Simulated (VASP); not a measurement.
# HfAs2S2 (an interface model) in VASP: single point with revPBE+D3(BJ)

Aim: the single point of HfAs2S2 (an interface model) with revPBE+D3(BJ).

Everything below comes from runs of VASP 6.6.1. Logs are shortened: lines on timing, memory, paths and dates and some standing lists are left out, and cuts for length are marked.

### 1 The cell of the first run

The cell holds layers of an interface, 5 atoms: a = 3.587 Å, b = 3.587 Å, c = 22.480 Å, α = 90.00°, β = 90.00°, γ = 120.00°.

### 2 Single point, revPBE+D3(BJ)

INCAR reads:

```
SYSTEM = HfAs2S2
PREC = Accurate ; ENCUT = 400
EDIFF = 1E-6 ; ISMEAR = 0
SIGMA = 0.04 ; LREAL = .FALSE.
LASPH = .TRUE. ; NELM = 120
ALGO = Normal ; ISIF = 2
LWAVE = .FALSE. ; LCHARG = .FALSE.
LDIPOL = .TRUE. ; IDIPOL = 3
DIPOL = 0.5 0.5 0.493 ; GGA = RE
IVDW = 12 ; NBANDS = 24
GGA_COMPAT = .FALSE. ; NELMDL = -8
```

KPOINTS reads:

```
regular mesh
0
G
  12 12 1
  0 0 0
```

POSCAR reads:

```
HfAs2S2
1.0
    3.5872878843      0.0000000000      0.0000000000
   -1.7936439421      3.1066824385      0.0000000000
    0.0000000000      0.0000000000     22.4800000000
S Hf As
2 1 2
Direct
    0.3333333333      0.6666666667      0.3381108973
    0.6666666667      0.3333333333      0.4689597238
    0.0000000000      0.0000000000      0.4036069543
    0.0000000000      0.0000000000      0.5954241543
    0.6666666667      0.3333333333      0.6574214020
```

Potentials or basis: VASP PAW PBE potentials, release 64 (S, Hf_pv, As).

On the command line:

```bash
cat potpaw_PBE.64/S/POTCAR potpaw_PBE.64/Hf_pv/POTCAR potpaw_PBE.64/As/POTCAR > POTCAR
mpirun -np 1 vasp_std > vasp.out
```

OUTCAR:

```text
SYSTEM = HfAs2S2
   PREC = Accurate
   ENCUT = 400
   EDIFF = 1E-6
   ISMEAR = 0
   LREAL = .FALSE.
   LASPH = .TRUE.
   NELM = 120
   ISIF = 2
   GGA = RE
   IVDW = 12
   NELMDL = -8
 IVDW          = 12

 ion  position               nearest neighbor table
   1  0.333  0.667  0.338-   3 2.54   3 2.54   3 2.54
   2  0.667  0.333  0.469-   3 2.54   3 2.54   3 2.54
   3  0.000  0.000  0.404-   2 2.54   2 2.54   2 2.54   1 2.54   1 2.54   1 2.54
   4  0.000  0.000  0.595-   5 2.50   5 2.50   5 2.50
   5  0.667  0.333  0.657-   4 2.50   4 2.50   4 2.50

  LATTYP: Found a hexagonal cell.
 ALAT       =     3.5872878843
 C/A-ratio  =     6.2665726100

  Lattice vectors:

 A1 = (   3.5872878843,   0.0000000000,   0.0000000000)
 A2 = (  -1.7936439421,   3.1066824385,   0.0000000000)
 A3 = (   0.0000000000,   0.0000000000,  22.4800000000)

Analysis of symmetry for initial positions (statically):
=====================================================================
 Subroutine PRICEL returns:
 Original cell was already a primitive cell.

 Routine SETGRP: Setting up the symmetry group for a
 hexagonal supercell.

 Subroutine GETGRP returns: Found  6 space group operations
 (whereof  6 operations were pure point group operations)
 out of a pool of 24 trial point group operations.

The static configuration has the point symmetry C_3v.

Analysis of symmetry for dynamics (positions and initial velocities):
=====================================================================
 Subroutine PRICEL returns:
 Original cell was already a primitive cell.

 Routine SETGRP: Setting up the symmetry group for a
 hexagonal supercell.

 Subroutine GETGRP returns: Found  6 space group operations
 (whereof  6 operations were pure point group operations)
 out of a pool of 24 trial point group operations.

The dynamic configuration has the point symmetry C_3v.

 Subroutine INISYM returns: Found  6 space group operations
 (whereof  6 operations are pure point group operations),
 and found     1 'primitive' translations

----------------------------------------------------------------------------------------

                                     Primitive cell

  volume of cell :     250.5298

  direct lattice vectors                    reciprocal lattice vectors
     3.587287884  0.000000000  0.000000000     0.278762127  0.160943389  0.000000000
    -1.793643942  3.106682439  0.000000000     0.000000000  0.321886778  0.000000000
[... 93 lines left out ...]
   POTIM  = 0.5000    time-step for ionic-motion
   TEBEG  =    0.0;   TEEND  =   0.0 temperature during run
   PSTRESS=    0.0 pullay stress
   NELECT =      32.0000    total number of electrons
   NUPDOWN=      -1.0000    fix difference up-down
   EMIN   =  10.00;   EMAX   =-10.00  energy-range for DOS
   EFERMI =   0.00;   METHOD = LEGACY
   ISMEAR =     0;   SIGMA  =   0.04  broadening in eV -4-tet -1-fermi 0-gaus
   EFERMI_NEDOS =   21; number of points for ismear=-14 and -15
   IALGO  =     38    algorithm
   IMIX   =      4    mixing-type and parameters
     AMIX     =   0.40;   BMIX     =  1.00
     AMIX_MAG =   1.60;   BMIX_MAG =  1.00
  volume/ion in A,a.u.               =      50.11       338.13
  Fermi-wavevector in a.u.,A,eV,Ry     =   0.824464  1.558011  9.248436  0.679741
  Thomas-Fermi vector in A             =   1.936153
   LORBIT       =      0    0 simple, 1 ext, 2 COOP (PROOUT), +10 PAW based schemes
   GGA     = RE    functional components
   LHFCALC =     F    Hartree Fock is set to
   AEXX    =    0.0000 exact exchange contribution
   IVDW    =    12    specifies the selected vdW correction
   LEPSILON=     F    determine dielectric tensor
   LRPA    =     F    only Hartree local field effects (RPA)
 non-spin polarized calculation
 Gauss-broadening in eV      SIGMA  =   0.04
  energy-cutoff  :      400.00
  volume of cell :      250.53
 maximum number of plane-waves:      4580
 NGX is ok and might be reduce to    24
   NGX = 11   NGY = 11   NGZ = 73

 dipolmoment           0.000000      0.000000      0.000005 electrons x Angstroem

 number of electron      31.9999996 magnetization

 dipolmoment           0.000000      0.000000     -0.012174 electrons x Angstroem

 Free energy of the ion-electron system (eV)
  ---------------------------------------------------
  ext. energy  EPLUGINS =         0.00000000
  ---------------------------------------------------
  free energy    TOTEN  =       -30.71209779 eV

  energy without entropy =      -30.71209779  energy(sigma->0) =      -30.71209779

 E-fermi :  -0.9848     XC(G=0):  -4.8614

 val. band max:       -1.1261652418   @ k =   0.0000   0.0000   0.0000
 cond. band min:      -0.8412462457   @ k =   0.5000   0.0000   0.0000
 fundamental gap:      0.2849189962
 Fermi energy:        -0.9848006893

 k-point     1 :       0.0000    0.0000    0.0000
  band No.  band energies     occupation
      1     -32.6480      2.00000
      2     -32.5267      2.00000
      3     -32.5267      2.00000
      4     -14.9987      2.00000
      5     -14.6663      2.00000
      6     -13.5846      2.00000
[... 502 lines left out ...]
     23       4.0455      0.00000
     24       4.1711      0.00000

------------------------ aborting loop because EDIFF is reached ----------------------------------------

 vacuum level on the upper side and lower side of the slab       (xc-potential included)        -0.136         0.052

 Edisp (eV)   -2.80644

 E8    (eV) :    -1.9793

  FORCE on cell =-STRESS in cart. coord.  units (eV):
  Direction    XX          YY          ZZ          XY          YZ          ZX
  --------------------------------------------------------------------------------------
  -------------------------------------------------------------------------------------
  Total      -0.28764    -0.28764    -0.08117    -0.00000     0.00000     0.00000
  in kB      -1.83948    -1.83948    -0.51910    -0.00000     0.00000     0.00000
  external pressure =       -1.40 kB  Pullay stress =        0.00 kB

 VOLUME and BASIS-vectors are now :
 -----------------------------------------------------------------------------
  energy-cutoff  :      400.00
  volume of cell :      250.53
      direct lattice vectors                 reciprocal lattice vectors
     3.587287884  0.000000000  0.000000000     0.278762127  0.160943389  0.000000000
    -1.793643942  3.106682439  0.000000000     0.000000000  0.321886778  0.000000000
     0.000000000  0.000000000 22.480000000     0.000000000  0.000000000  0.044483986

 POSITION                                       TOTAL-FORCE (eV/Angst)
 -----------------------------------------------------------------------------------
     -0.00000      2.07112      7.60073         0.000000      0.000000      0.070076
      1.79364      1.03556     10.54221        -0.000000      0.000000     -0.068479
      0.00000      0.00000      9.07308         0.000000      0.000000     -0.002095
      0.00000      0.00000     13.38513         0.000000     -0.000000     -0.078025
      1.79364      1.03556     14.77883        -0.000000      0.000000      0.078523
 -----------------------------------------------------------------------------------
    total drift:                               -0.000000     -0.000000      0.000785

  FREE ENERGIE OF THE ION-ELECTRON SYSTEM (eV)
  ---------------------------------------------------
  free  energy   TOTEN  =       -33.5185338423 eV

  energy  without entropy=      -33.5185338399  energy(sigma->0) =      -33.51853384

 vacuum level on the upper side and lower side of the slab         4.100         3.836
```

Wall time 92 s (1 thread of Intel Xeon 8481C, shared host); peak memory 0.31 GiB.

Results:

```
Free energy                : -33.5185 eV
Largest force              : 0.079 eV/Å
Band gap on the k mesh     : 0.28 eV (least direct gap 1.11 eV)
Dispersion energy per atom : -0.561 eV
```

Forces in eV/Å, atoms in the order of the input:
```
S    0.000  0.000  0.070
S    0.000  0.000 -0.068
Hf   0.000  0.000 -0.002
As   0.000  0.000 -0.078
As   0.000  0.000  0.079
```

Caveat: the PAW data sets were made with another functional, which shifts forces and pressure a little; spin-orbit coupling is left out, which moves the levels of the heavy elements.
